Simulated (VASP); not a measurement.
Sr, 1 atom in the cell. Symmetry: Fm-3m, No. 225, cubic system. Conventional cell: a = 6.085 Å, b = 6.085 Å, c = 6.085 Å, α = 90.00°, β = 90.00°, γ = 90.00°. Within 5.6 Å of Sr (site symmetry m-3m) lie 12 Sr at 4.30 Å. 

- Program: VASP 6.6.1
- Task: relaxation of volume and atoms at fixed shape
- Functional: PBEsol
- Potentials or basis: VASP PAW PBE potentials, release 64 (Sr_sv)
- Cutoff: 600 eV
- k mesh: 6 × 6 × 6
- Occupations: fermi-dirac, width 0.1 eV
- Spin: no spin polarisation
- Dipole correction: no
- Further INCAR settings: ALGO = Normal; EDIFF = 1e-06; IBRION = 2; EDIFFG = -0.03; NSW = 80; ISIF = 8

Potentials or basis: VASP PAW PBE potentials, release 64 (Sr_sv).

Launch:

```console
$ cat potpaw_PBE.64/Sr_sv/POTCAR > POTCAR
$ mpirun -np 1 vasp_std > vasp.out
```

Hardware: 1 thread of Oxide Virtual Turin-like Processor, with other jobs on the host.

Question: Estimate the wall time of this run.

Answer: Run time: 16 s on 1 thread of Oxide Virtual Turin-like Processor, with other jobs on the host, peak memory 0.18 GiB. Counts: scf iterations 27, k points 16, ion steps 3.
